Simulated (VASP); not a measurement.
# Cd (Fd-3m) in VASP: further runs

Runs on Cd. Level: LDA. Tasks: single point, relaxation of cell and atoms.

All numbers are computed with VASP 6.6.1; they aren't measurements. Logs are shortened: lines on timing, memory, paths and dates and some standing lists are left out, and cuts for length are marked.

## Step 1: The cell of the first run

It takes space group Fd-3m (No. 227, cubic). Conventional cell: a = 6.309 Å, b = 6.309 Å, c = 6.309 Å, α = 90.00°, β = 90.00°, γ = 90.00°. Within 3.6 Å of Cd (site symmetry -43m) lie 4 Cd at 2.73 Å.

This isn't the form of Cd at room conditions, which is hcp.

## Step 2: Single point, LDA

Input file INCAR:

```
SYSTEM = Cd
PREC = Accurate
ENCUT = 520
EDIFF = 1E-6
ISMEAR = -1
SIGMA = 0.1
LREAL = .FALSE.
LASPH = .TRUE.
NELM = 60
ALGO = Normal
ISIF = 2
LWAVE = .FALSE.
LCHARG = .FALSE.
GGA = CA
NBANDS = 19
```

Input file KPOINTS:

```
regular mesh
0
G
  14 14 14
  0 0 0
```

Input file POSCAR:

```
Cd
1.0
    0.0000000000      3.1544689498      3.1544689498
    3.1544689498      0.0000000000      3.1544689498
    3.1544689498      3.1544689498      0.0000000000
Cd
2
Direct
    0.1250000000      0.1250000000      0.1250000000
    0.8750000000      0.8750000000      0.8750000000
```

Potentials or basis: VASP PAW LDA potentials, release 64 (Cd).

The run is started by

```sh
$ cat potpaw_LDA.64/Cd/POTCAR > POTCAR
$ mpirun -np 1 vasp_std > vasp.out
```

OUTCAR:

```text
SYSTEM = Cd
   PREC = Accurate
   ENCUT = 520
   EDIFF = 1E-6
   ISMEAR = -1
   LREAL = .FALSE.
   LASPH = .TRUE.
   NELM = 60
   ISIF = 2
   GGA = CA

 ion  position               nearest neighbor table
   1  0.125  0.125  0.125-   2 2.73   2 2.73   2 2.73   2 2.73
   2  0.875  0.875  0.875-   1 2.73   1 2.73   1 2.73   1 2.73

  LATTYP: Found a face centered cubic cell.
 ALAT       =     6.3089378996

  Lattice vectors:

 A1 = (   0.0000000000,   3.1544689498,   3.1544689498)
 A2 = (   3.1544689498,   0.0000000000,   3.1544689498)
 A3 = (   3.1544689498,   3.1544689498,   0.0000000000)

Analysis of symmetry for initial positions (statically):
=====================================================================
 Subroutine PRICEL returns:
 Original cell was already a primitive cell.

 Routine SETGRP: Setting up the symmetry group for a
 face centered cubic supercell.

 Subroutine GETGRP returns: Found 48 space group operations
 (whereof 12 operations were pure point group operations)
 out of a pool of 48 trial point group operations.

The static configuration has the point symmetry D_3d.
 The point group associated with its full space group is O_h .

Analysis of symmetry for dynamics (positions and initial velocities):
=====================================================================
 Subroutine PRICEL returns:
 Original cell was already a primitive cell.

 Routine SETGRP: Setting up the symmetry group for a
 face centered cubic supercell.

 Subroutine GETGRP returns: Found 48 space group operations
 (whereof 12 operations were pure point group operations)
 out of a pool of 48 trial point group operations.

The dynamic configuration has the point symmetry D_3d.
 The point group associated with its full space group is O_h .

 Subroutine INISYM returns: Found 48 space group operations
 (whereof 12 operations are pure point group operations),
 and found     1 'primitive' translations

----------------------------------------------------------------------------------------

                                     Primitive cell

  volume of cell :      62.7782

  direct lattice vectors                    reciprocal lattice vectors
     0.000000000  3.154468950  3.154468950    -0.158505285  0.158505285  0.158505285
     3.154468950  0.000000000  3.154468950     0.158505285 -0.158505285  0.158505285
     3.154468950  3.154468950  0.000000000     0.158505285  0.158505285 -0.158505285

  length of vectors
     4.461092771  4.461092771  4.461092771     0.274539207  0.274539207  0.274539207

  position of ions in fractional coordinates (direct lattice)
     0.125000000  0.125000000  0.125000000
     0.875000000  0.875000000  0.875000000

  ion indices of the primitive-cell ions
   primitive index   ion index
                 1           1
                 2           2

----------------------------------------------------------------------------------------

 KPOINTS: regular mesh

Automatic generation of k-mesh.
 Grid dimensions read from file:
 generate k-points for:   14   14   14

 Generating k-lattice:

  Cartesian coordinates                     Fractional coordinates (reciprocal lattice)
    -0.011321806  0.011321806  0.011321806     0.071428571  0.000000000  0.000000000
     0.011321806 -0.011321806  0.011321806     0.000000000  0.071428571  0.000000000
     0.011321806  0.011321806 -0.011321806     0.000000000  0.000000000  0.071428571

  Length of vectors
     0.019609943  0.019609943  0.019609943

  Shift w.r.t. Gamma in fractional coordinates (k-lattice)
     0.000000000  0.000000000  0.000000000

 Subroutine IBZKPT returns following result:
 ===========================================

 Found    104 irreducible k-points:

 Following reciprocal coordinates:
            Coordinates               Weight
  0.000000  0.000000  0.000000      1.000000
  0.071429  0.000000  0.000000      8.000000
  0.142857  0.000000  0.000000      8.000000
  0.214286  0.000000  0.000000      8.000000
  0.285714  0.000000  0.000000      8.000000
  0.357143  0.000000  0.000000      8.000000
[... 16 lines left out ...]
  0.214286  0.142857  0.000000     24.000000
  0.285714  0.142857  0.000000     24.000000
 [... further k-points ...]
   k-points           NKPTS =    104   k-points in BZ     NKDIM =    104   number of bands    NBANDS=     19
   number of dos      NEDOS =    301   number of ions     NIONS =      2
   total plane-waves  NPLWV =  46656
   dimension x,y,z NGX =    36 NGY =   36 NGZ =   36
   dimension x,y,z NGXF=    72 NGYF=   72 NGZF=   72
   ions per type =               2
   NGX,Y,Z   is equivalent  to a cutoff of  13.42, 13.42, 13.42 a.u.
   NGXF,Y,Z  is equivalent  to a cutoff of  26.83, 26.83, 26.83 a.u.
 SYSTEM =  Cd
   PREC   = accura    normal or accurate (medium, high low for compatibility)
   ISTART =      0    job   : 0-new  1-cont  2-samecut
   ICHARG =      2    charge: 1-file 2-atom 10-const
   ISPIN  =      1    spin polarized calculation?
[... 88 lines left out ...]
      3      -8.9151      2.00000
      4      -8.7720      2.00000
      5      -8.7720      2.00000
      6      -8.0092      2.00000
[... 11 lines left out ...]
     18       8.3217      0.00000
     19       9.3578      0.00000

 k-point     4 :       0.2143    0.0000    0.0000
  band No.  band energies     occupation
      1      -8.9986      2.00000
      2      -8.9986      2.00000
      3      -8.9090      2.00000
      4      -8.7281      2.00000
      5      -8.7281      2.00000
      6      -8.0563      2.00000
[... 11 lines left out ...]
     18       8.8831      0.00000
     19       9.3696      0.00000

 k-point     5 :       0.2857    0.0000    0.0000
  band No.  band energies     occupation
      1      -9.0070      2.00000
      2      -9.0070      2.00000
      3      -8.9024      2.00000
      4      -8.7003      2.00000
      5      -8.7003      2.00000
      6      -8.1061      2.00000
[... 11 lines left out ...]
     18       8.5360      0.00000
     19      10.2384      0.00000

 k-point     6 :       0.3571    0.0000    0.0000
  band No.  band energies     occupation
      1      -9.0055      2.00000
      2      -9.0055      2.00000
      3      -8.8966      2.00000
      4      -8.6905      2.00000
      5      -8.6905      2.00000
      6      -8.1496      2.00000
[... 11 lines left out ...]
     18       8.1832      0.00000
     19      11.2981      0.00000

 k-point     7 :       0.4286    0.0000    0.0000
  band No.  band energies     occupation
      1      -9.0000      2.00000
      2      -9.0000      2.00000
      3      -8.8924      2.00000
      4      -8.6918      2.00000
      5      -8.6918      2.00000
      6      -8.1794      2.00000
[... 11 lines left out ...]
     18       7.9543      0.00000
     19      12.3348      0.00000

 k-point     8 :       0.5000    0.0000    0.0000
  band No.  band energies     occupation
      1      -8.9972      2.00000
      2      -8.9972      2.00000
      3      -8.8909      2.00000
      4      -8.6938      2.00000
      5      -8.6938      2.00000
      6      -8.1900      2.00000
[... 256 lines left out ...]
 k-point    20 :      -0.1429    0.0714    0.0000
  band No.  band energies     occupation
      1      -9.0137      2.00000
      2      -8.9600      2.00000
      3      -8.9224      2.00000
      4      -8.7686      2.00000
      5      -8.7185      2.00000
      6      -8.0598      2.00000
[... 11 lines left out ...]
     18       8.4928      0.00000
     19       9.7773      0.00000

 k-point    21 :      -0.0714    0.0714    0.0000
  band No.  band energies     occupation
      1      -8.9835      2.00000
      2      -8.9361      2.00000
      3      -8.9322      2.00000
      4      -8.8064      2.00000
      5      -8.7727      2.00000
      6      -8.0140      2.00000
[... 11 lines left out ...]
     18       8.2198      0.00000
     19       9.2300      0.00000

 k-point    22 :       0.1429    0.1429    0.0000
  band No.  band energies     occupation
      1      -9.0142      2.00000
      2      -8.9398      2.00000
      3      -8.9398      2.00000
      4      -8.7960      2.00000
      5      -8.6928      2.00000
      6      -8.1518      2.00000
[... 11 lines left out ...]
     18       8.4918      0.00000
     19       9.6827      0.00000

 k-point    23 :       0.2143    0.1429    0.0000
  band No.  band energies     occupation
      1      -9.0341      2.00000
      2      -8.9539      2.00000
      3      -8.9413      2.00000
      4      -8.7586      2.00000
      5      -8.6395      2.00000
      6      -8.2180      2.00000
[... 11 lines left out ...]
     18       8.9826      0.00000
     19      10.3234      0.00000

 k-point    24 :       0.2857    0.1429    0.0000
  band No.  band energies     occupation
      1      -9.0520      2.00000
      2      -8.9690      2.00000
      3      -8.9302      2.00000
      4      -8.7185      2.00000
      5      -8.5950      2.00000
      6      -8.2660      2.00000
[... 11 lines left out ...]
     18       9.1250      0.00000
     19      10.5310      0.00000

 [... further k-points ...]

------------------------ aborting loop because EDIFF is reached ----------------------------------------

  FORCE on cell =-STRESS in cart. coord.  units (eV):
  Direction    XX          YY          ZZ          XY          YZ          ZX
  --------------------------------------------------------------------------------------
  -------------------------------------------------------------------------------------
  Total        0.1803415      0.1803415      0.1803415     -0.0000000      0.0000000      0.0000000
  in kB        4.6025380      4.6025380      4.6025380     -0.0000000      0.0000000      0.0000000
  external PRESSURE =       4.6025380 kB  Pullay stress =       0.0000000 kB

 VOLUME and BASIS-vectors are now :
 -----------------------------------------------------------------------------
  energy-cutoff  :      520.00
  volume of cell :       62.78
      direct lattice vectors                 reciprocal lattice vectors
     0.000000000  3.154468950  3.154468950    -0.158505285  0.158505285  0.158505285
     3.154468950  0.000000000  3.154468950     0.158505285 -0.158505285  0.158505285
     3.154468950  3.154468950  0.000000000     0.158505285  0.158505285 -0.158505285

 POSITION                                       TOTAL-FORCE (eV/Angst)
 -----------------------------------------------------------------------------------
      0.78862      0.78862      0.78862         0.000000      0.000000      0.000000
      5.52032      5.52032      5.52032        -0.000000     -0.000000     -0.000000
 -----------------------------------------------------------------------------------
    total drift:                                0.000000      0.000000      0.000000

  FREE ENERGIE OF THE ION-ELECTRON SYSTEM (eV)
  ---------------------------------------------------
  free  energy   TOTEN  =        -2.0493812321 eV

  energy  without entropy=       -2.0170292241  energy(sigma->0) =       -2.03320523
```

It took 66 s on 1 thread of Intel Xeon 8481C, shared host; peak memory 0.24 GiB.

Results:

| Property | Result |
| --- | --- |
| Free energy | -2.0494 eV |
| Pressure | 0.5 GPa |
| Band gap on the k mesh | zero (bands 12 and 13 overlap by 5.63 eV) |

Levels at points of the mesh, in eV from the Fermi level:
```
           k point  band 9  band 10  band 11  band 12  band 13  band 14  band 15  band 16
(0.00, 0.00, 0.00)   -8.14    -8.14    -7.03     5.03     5.03     5.03     6.18     6.18
(0.50, 0.00, 0.00)   -8.11    -8.11    -4.43    -2.80     3.12     3.12     5.30     6.97
(0.50, 0.50, 0.00)   -8.05    -8.05    -2.97    -2.97     1.00     1.00     4.17     4.17
```

## Step 3: Single point, LDA (35.16 Å³/atom)

This run uses another cell than the first one, of 35.16 Å³/atom.

Edit INCAR of step 2 so:

```diff
@@ -13,3 +13,2 @@
 LCHARG = .FALSE.
-GGA = CA
 NBANDS = 19
```

Input file KPOINTS:

```
regular mesh
0
G
  10 10 10
  0 0 0
```

Input file POSCAR:

```
Cd
1.0
    0.0000000000      3.2759122833      3.2759122833
    3.2759122833      0.0000000000      3.2759122833
    3.2759122833      3.2759122833      0.0000000000
Cd
2
Direct
    0.1250000000      0.1250000000      0.1250000000
    0.8750000000      0.8750000000      0.8750000000
```

Potentials or basis: VASP PAW LDA potentials, release 64 (Cd).

The run is started by

```sh
$ cat potpaw_LDA.64/Cd/POTCAR > POTCAR
$ mpirun -np 1 vasp_std > vasp.out
```

It took 38 s on 1 thread of Intel Xeon 8481C, shared host; peak memory 0.19 GiB.

It converged, with:

- Free energy: -2.0012 eV
- Pressure: -2.1 GPa
- Band gap on the k mesh: zero (bands 12 and 13 overlap by 4.88 eV)

Levels at points of the mesh, in eV from the Fermi level:
| k point | band 8 | band 9 | band 10 | band 11 | band 12 | band 13 | band 14 | band 15 | band 16 | band 17 |
| --- | --- | --- | --- | --- | --- | --- | --- | --- | --- | --- |
| (0.00, 0.00, 0.00) | -8.34 | -8.16 | -8.16 | -6.55 | 4.49 | 4.49 | 4.49 | 5.24 | 5.70 | 5.70 |
| (0.50, 0.00, 0.00) | -8.37 | -8.13 | -8.13 | -4.32 | -2.56 | 2.83 | 2.83 | 4.52 | 6.48 | 6.48 |
| (0.50, 0.50, 0.00) | -8.44 | -8.08 | -8.08 | -2.93 | -2.93 | 0.97 | 0.97 | 3.85 | 3.85 | 12.02 |

## Step 4: Relaxation of cell and atoms, LDA

This run uses another cell than the first one, of 29.14 Å³/atom.

Input file INCAR:

```
PREC = Accurate
ENCUT = 600
EDIFF = 1E-6
ISMEAR = -1
SIGMA = 0.1
LREAL = False
LASPH = True
NELM = 60
ALGO = Normal
ISIF = 3
LWAVE = False
LCHARG = False
GGA = CA
IBRION = 2
NSW = 80
EDIFFG = -0.01
```

Input file KPOINTS:

```
regular mesh
0
Gamma
  9 9 9
```

Input file POSCAR:

```
Cd
1.0
    0.0000000000      3.0772608027      3.0772608027
    3.0772608027      0.0000000000      3.0772608027
    3.0772608027      3.0772608027      0.0000000000
Cd
2
Direct
    0.1250000000      0.1250000000      0.1250000000
    0.8750000000      0.8750000000      0.8750000000
```

The run is started by

```sh
$ cat potpaw_LDA.64/Cd/POTCAR > POTCAR
$ mpirun -np 1 vasp_std > vasp.out
```

Run time: 43 s. Hardware: 1 thread of Intel Xeon 8481C, shared host; peak memory 0.19 GiB.

It converged, with:

* Free energy: -2.0528 eV
* Relaxed volume: 31.74 Å³/atom
* Relaxed cell: a = 4.477 Å, b = 4.477 Å, c = 4.477 Å, α = 60.00°, β = 60.00°, γ = 60.00°
* Space group after relaxing (to 0.1 Å): Fd-3m (No. 227)
* Energy gained by relaxing: 23.8 meV/atom
* Ionic steps: 3
* Pressure after relaxing: 0.0 GPa
* Band gap on the k mesh: zero (bands 12 and 13 overlap by 5.55 eV)

Step by step:
```
step  energy change (eV)  largest force (eV/Å)  pressure (GPa)  volume (Å³)
   1              0.0000                0.0000            3.22        58.28
   2             -0.0476                0.0000            0.05        63.36
   3             -0.0476                0.0000            0.02        63.47
```

Final structure:
```
CELL_PARAMETERS angstrom
0.00000 3.16606 3.16606
3.16606 0.00000 3.16606
3.16606 3.16606 0.00000
ATOMIC_POSITIONS crystal
Cd 0.12500 0.12500 0.12500
Cd 0.87500 0.87500 0.87500
```

Levels at points of the mesh, in eV from the Fermi level:
```tsv
k point	band 8	band 9	band 10	band 11	band 12	band 13	band 14	band 15	band 16
(0.00, 0.00, 0.00)	-8.36	-8.12	-8.12	-6.95	4.99	4.99	4.99	6.16	6.16
```

## Step 5: Single point, LDA (30.13 Å³/atom)

This run uses another cell than the first one, of 30.13 Å³/atom.

Input file INCAR:

```
ALGO = Normal ; EDIFF = 1E-6
ENCUT = 520 ; GGA = CA
ISIF = 2 ; ISMEAR = -1
LASPH = True ; LCHARG = False
LREAL = False ; LWAVE = False
NBANDS = 19 ; NELM = 60
PREC = Accurate ; SIGMA = 0.1
```

Input file KPOINTS:

```
k-points
0
Gamma
  10 10 10
```

Input file POSCAR:

```
Cd
1.0
    0.0000000000      3.1118357649      3.1118357649
    3.1118357649      0.0000000000      3.1118357649
    3.1118357649      3.1118357649      0.0000000000
Cd
2
Direct
    0.1250000000      0.1250000000      0.1250000000
    0.8750000000      0.8750000000      0.8750000000
```

The run is started by

```sh
$ cat potpaw_LDA.64/Cd/POTCAR > POTCAR
$ mpirun -np 1 vasp_std > vasp.out
```

It took 27 s on 1 thread of Intel Xeon 8481C, shared host; peak memory 0.19 GiB.

The run converged. Its results:

```yaml
Free_energy: -2.0285 eV
Pressure: 1.9 GPa
Band_gap_on_the_k_mesh: zero (bands 12 and 13 overlap by 5.83 eV)
```

Levels at points of the mesh, in eV from the Fermi level:
```csv
k point,band 9,band 10,band 11,band 12,band 13,band 14,band 15,band 16
"(0.00, 0.00, 0.00)",-8.13,-8.13,-7.21,5.24,5.24,5.24,6.37,6.37
"(0.50, 0.00, 0.00)",-8.11,-8.11,-4.46,-2.89,3.24,3.24,5.61,7.15
"(0.50, 0.50, 0.00)",-8.04,-8.04,-2.99,-2.99,1.00,1.00,4.30,4.30
```

## Step 6: Single point, LDA (28.88 Å³/atom)

This run uses another cell than the first one, of 28.88 Å³/atom.

Input file INCAR:

```
SYSTEM = Cd
  PREC = Accurate
  ENCUT = 520
  EDIFF = 1E-7
  ISMEAR = -1
  SIGMA = 0.1
  LREAL = .FALSE.
  LASPH = .TRUE.
  NELM = 60
  ALGO = Normal
  ISIF = 2
  LWAVE = .FALSE.
  LCHARG = .FALSE.
  GGA = CA
  NBANDS = 19
```

Input file KPOINTS:

```
regular mesh
0
G
  10 10 10
  0 0 0
```

Input file POSCAR:

```
Cd
1.0
    0.0000000000      3.0680012533      3.0680012533
    3.0680012533      0.0000000000      3.0680012533
    3.0680012533      3.0680012533      0.0000000000
Cd
2
Direct
    0.1250000000      0.1250000000      0.1250000000
    0.8750000000      0.8750000000      0.8750000000
```

Potentials or basis: VASP PAW LDA potentials, release 64 (Cd).

The run is started by

```sh
$ cat potpaw_LDA.64/Cd/POTCAR > POTCAR
$ mpirun -np 1 vasp_std > vasp.out
```

It took 13 s on 1 thread of Intel Xeon 8481C, shared host; peak memory 0.17 GiB.

The run converged. Its results:

| Item | Value |
| --- | --- |
| Free energy | -1.9857 eV |
| Pressure | 3.7 GPa |
| Band gap on the k mesh | zero (bands 12 and 13 overlap by 6.12 eV) |

Levels at points of the mesh, in eV from the Fermi level:
```
           k point  band 8  band 9  band 10  band 11  band 12  band 13  band 14  band 15  band 16  band 17
(0.00, 0.00, 0.00)   -8.45   -8.13    -8.13    -7.42     5.47     5.47     5.47     6.56     6.56     6.56
(0.50, 0.00, 0.00)   -8.44   -8.11    -8.11    -4.50    -3.01     3.36     3.36     5.94     7.35     7.35
(0.50, 0.50, 0.00)   -8.58   -8.03    -8.03    -3.01    -3.01     1.01     1.01     4.43     4.43    14.08
```

Caveat: the cell stands under pressure.

## Step 7: Overview

```csv
task,cell,k mesh,cutoff (eV),gap on the mesh (eV),pressure (GPa)
single point,"a = 4.461 Å, angles 60.0°, 2 atoms",14 × 14 × 14,520,none,0.5
single point,"a = 4.633 Å, angles 60.0°, 2 atoms",10 × 10 × 10,520,none,-2.1
relaxation of cell and atoms,"relaxed from a = 4.352 Å, angles 60.0°, 2 atoms",9 × 9 × 9,600,none,0.0
single point,"a = 4.401 Å, angles 60.0°, 2 atoms",10 × 10 × 10,520,none,1.9
single point,"a = 4.339 Å, angles 60.0°, 2 atoms",10 × 10 × 10,520,none,3.7
```

Alike in all rows: level LDA; potentials or basis VASP PAW LDA potentials, release 64 (Cd); no spin polarisation; smearing fermi-dirac 0.1 eV.

Caveats: the cell stands under pressure (at least some runs).

Total energies depend on the potentials used, so only differences within one code and one set of settings carry meaning.
